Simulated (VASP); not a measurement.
Write the native input for VASP 6.6.1 that does the following.

```
Task                   : single point
Functional             : PBEsol
Potentials or basis    : VASP PAW PBE potentials, release 64 (Co, O)
Cutoff                 : 520 eV
k mesh                 : 3 × 3 × 3
Occupations            : fermi-dirac, width 0.17 eV
Spin                   : no spin polarisation
Dipole correction      : no
Further INCAR settings : ALGO = Normal; EDIFF = 1e-06; NBANDS = 74
```

The structure of CoO lies in POSCAR:

```
CoO
1.0
   -3.2044400000     -1.8500840000      5.1329420000
    3.2044400000     -1.8500840000      5.1329420000
    0.0000000000      3.7001680000      5.1329420000
Co O
8 8
Direct
    0.9838642000      0.9926644896      0.9144839110
    0.4952936905      0.5930018704      0.4764211259
    0.6002374780      0.3731775237      0.9769284854
    1.0272512918      0.9736069733      0.5169375721
    0.5381481339      1.0541821367      0.3983994123
    0.9871189227      0.4220903998      1.0535888155
    1.0378826834      0.5888494670      0.4869484639
    0.6005656560      1.0476016435      0.9712661560
    0.3781052947      0.4131504196      0.3855742596
    0.9018850231      0.7812087114      0.8667889644
    0.8832556363      0.8859082059      0.2968248247
    0.3574282536      0.3761522740      0.8945500844
    0.9351486772      0.3373219119      0.8526849260
    0.3604349989      0.9019648762      0.2678921094
    0.4648188317      0.9270212758      0.7240809373
    0.8799332399      0.3820303302      0.3920196622
```

One way to write it, as run:

INCAR

```
SYSTEM = CoO
  PREC = Accurate
  ENCUT = 520
  EDIFF = 1E-6
  ISMEAR = -1
  SIGMA = 0.17
  LREAL = .FALSE.
  LASPH = .TRUE.
  NELM = 120
  ALGO = Normal
  ISIF = 2
  LWAVE = .FALSE.
  LCHARG = .FALSE.
  GGA = PS
  NBANDS = 74
  GGA_COMPAT = .FALSE.
```

KPOINTS

```
regular mesh
0
G
  3 3 3
  0 0 0
```

Potentials or basis: VASP PAW PBE potentials, release 64 (Co, O).

Command:

```bash
$ cat potpaw_PBE.64/Co/POTCAR potpaw_PBE.64/O/POTCAR > POTCAR
$ mpirun -np 1 vasp_std > vasp.out
```

It gave:

```
Pressure               : -12.3 GPa
Largest force          : 4.462 eV/Å
Band gap on the k mesh : zero (band 60 reaches 5.39 eV, above the bottom of band 61 at 5.33 eV)
```

Caveat: the k points lie up to 0.40 Å⁻¹ apart; the PAW data sets were made with another functional, which shifts forces and pressure a little; the run has no spin polarisation; semilocal functionals often make such compounds metallic where correlation or magnetic order opens a gap, which also shifts bond lengths.

Wall time 6.4 min on 1 thread of AMD EPYC 9R45 96-Core Processor (Zen 5), with other jobs on the host, peak memory 0.36 GiB.
